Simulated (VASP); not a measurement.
Input of a VASP 6.6.1 run:

INCAR

```
PREC = Accurate ; ENCUT = 520
EDIFF = 1E-7 ; ISMEAR = 0
SIGMA = 0.15 ; LREAL = F
LASPH = T ; NELM = 80
ALGO = Fast ; ISIF = 2
LWAVE = F ; LCHARG = F
NBANDS = 13
```

The input KPOINTS:

```
Automatic mesh
0
Gamma
  22 22 22
```

File POSCAR:

```
W
1.0
    0.0000000000      1.9067054493      2.2251252593
    1.9067054493      0.0000000000      2.2251252593
    1.9067054493      1.9067054493      0.0000000000
W
1
Direct
    0.0000000000      0.0000000000      0.0000000000
```

Potentials or basis: VASP PAW LDA potentials, release 64 (W_sv).

Launch:

```bash
$ cat potpaw_LDA.64/W_sv/POTCAR > POTCAR
$ mpirun -np 1 vasp_std > vasp.out
```

Question: What does it give for the pressure?

Answer: -7.0 GPa.

Question: What does it give for the band gap on the k mesh?

Answer: Zero (bands 7 and 8 overlap by 4.64 eV).

Stress tensor (GPa, compression positive):
```
-8.55  0.00  0.00
 0.00 -8.55  0.00
 0.00  0.00 -3.85
```

Caveat: the cell stands under tension; spin-orbit coupling is left out, which moves the levels of the heavy elements.

Run time: the LDA single point behind this took 1.7 min (wall time) on one MPI rank of Intel Xeon Platinum 8488C (Sapphire Rapids). The host was shared with other jobs, which can slow a run.
